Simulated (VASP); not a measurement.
A run of VASP 6.6.1 is set up as follows.

INCAR

```
PREC = Accurate
ENCUT = 500
EDIFF = 1E-6
ISMEAR = 0
SIGMA = 0.019000000000000003
LREAL = F
LASPH = T
NELM = 120
ALGO = Normal
ISIF = 2
LWAVE = F
LCHARG = F
GGA = PE
NBANDS = 18
GGA_COMPAT = F
```

File KPOINTS:

```
Automatic mesh
0
Gamma
  7 7 7
```

POSCAR

```
ScAl3
1.0
    4.0878065700      0.0000000000      0.0000000000
    0.0000000000      4.0878065700      0.0000000000
    0.0000000000      0.0000000000      4.0878065700
Sc Al
1 3
Direct
    0.0000000000      0.0000000000      0.0000000000
    0.5000000000      0.5000000000      0.0000000000
    0.0000000000      0.5000000000      0.5000000000
    0.5000000000      0.0000000000      0.5000000000
```

Potentials or basis: VASP PAW PBE potentials, release 64 (Sc_sv, Al).

Run with:

```sh
$ cat potpaw_PBE.64/Sc_sv/POTCAR potpaw_PBE.64/Al/POTCAR > POTCAR
$ mpirun -np 1 vasp_std > vasp.out
```

Q: Predict the pressure.

A: 1.1 GPa.

Q: What does it give for the band gap on the k mesh?

A: Zero (bands 10 and 11 overlap by 3.68 eV).

Run time: the PBE single point behind this (4 atoms in its input) needed 42 s of wall time on one MPI rank of Intel Xeon 8259CL. The host was shared with other jobs.
